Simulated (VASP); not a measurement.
Wanted: the native input for a VASP 6.6.1 run.

- Task: single point
- Functional: PBEsol
- Potentials or basis: VASP PAW PBE potentials, release 64 (Ga_d, Pt)
- Cutoff: 400 eV
- k mesh: 5 × 5 × 1
- Occupations: methfessel-paxton, width 0.1 eV
- Spin: no spin polarisation
- Dipole correction: yes
- Electric field (eV/Å): 0.1 eV/Å
- Further INCAR settings: ALGO = Normal; EDIFF = 1e-06; NBANDS = 45; NELMDL = -8; EFIELD = 0.1

The structure of Ga2Pt lies in POSCAR:

```
Ga2Pt
1.0
    4.1797080000      0.0000000000      0.0000000000
    2.0898540000      3.6197333084      0.0000000000
    0.0000000000      0.0000000000     21.9722552597
Ga Pt
4 2
Direct
    0.3333333333      0.3333333333      0.4029253810
    1.0000000000      0.0000000000      0.4805850762
    0.6666666667      0.6666666667      0.5582447714
    0.3333333333      0.3333333333      0.6359044665
    0.0000000000      0.0000000000      0.3640955335
    0.3333333333      0.3333333333      0.5194149238
```

One way to write it, as run:

INCAR

```
SYSTEM = Ga2Pt
PREC = Accurate
ENCUT = 400
EDIFF = 1E-6
ISMEAR = 1
SIGMA = 0.1
LREAL = .FALSE.
LASPH = .TRUE.
NELM = 120
ALGO = Normal
ISIF = 2
LWAVE = .FALSE.
LCHARG = .FALSE.
LDIPOL = .TRUE.
IDIPOL = 3
DIPOL = 0.5 0.5 0.494
GGA = PS
EFIELD = 0.1
NBANDS = 45
GGA_COMPAT = .FALSE.
NELMDL = -8
```

KPOINTS

```
Automatic mesh
0
G
  5 5 1
  0 0 0
```

Potentials or basis: VASP PAW PBE potentials, release 64 (Ga_d, Pt).

Launch:

```bash
$ cat potpaw_PBE.64/Ga_d/POTCAR potpaw_PBE.64/Pt/POTCAR > POTCAR
$ mpirun -np 1 vasp_std > vasp.out
```

Results of the run:

```yaml
Largest_force: 1.466 eV/Å
Band_gap_on_the_k_mesh: zero (bands 36 and 37 overlap by 2.49 eV)
```

Caveat: the PAW data sets were made with another functional, which shifts forces and pressure a little; spin-orbit coupling is left out, which moves the levels of the heavy elements.

Run time: 2.1 min on 1 thread of Intel Xeon 8481C (shared host), peak memory 0.33 GiB.
